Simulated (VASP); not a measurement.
The system is SnSO, a slab with vacuum.

```
CELL_PARAMETERS angstrom
3.42727 0.00000 0.00000
-1.71363 2.96810 0.00000
0.00000 0.00000 29.11079
ATOMIC_POSITIONS crystal
Sn 0.00000 0.00000 0.31604
O 0.33333 0.66667 0.34767
S 0.66667 0.33333 0.26378
```

Base run:

```yaml
Program: VASP 6.6.1
Functional: PBE
Potentials_or_basis: VASP PAW PBE potentials, release 64 (Sn_d, O, S)
Cutoff: 520 eV
k_mesh: 12 × 12 × 1
Occupations: fermi-dirac, width 0.02 eV
Spin: no spin polarisation
```

Its results: band gap on the k mesh 0.88 eV; largest force 0.427 eV/Å.

Q: The run is repeated on the same cell with these changes: functional from PBE to r2SCAN; occupations from fermi-dirac, width 0.02 eV to gaussian, width 0.01 eV. What comes out?

A: Band gap on the k mesh 1.25 eV; largest force 0.093 eV/Å.

Caveats: spin-orbit coupling is left out, which moves the levels of the heavy elements; the PAW data sets were made with another functional, which shifts forces and pressure a little (at least some runs).

A k mesh can miss the band edges.

Wall time of the runs with 3 atoms in the input: PBE single point, 2 min; r2SCAN single point, 7.8 min. They ran on one MPI rank of Intel Xeon 6975P-C (Granite Rapids). Launch command: `mpirun -np 1 vasp_std > vasp.out`. Each time covers all that its run computed. The hosts were shared with other jobs.
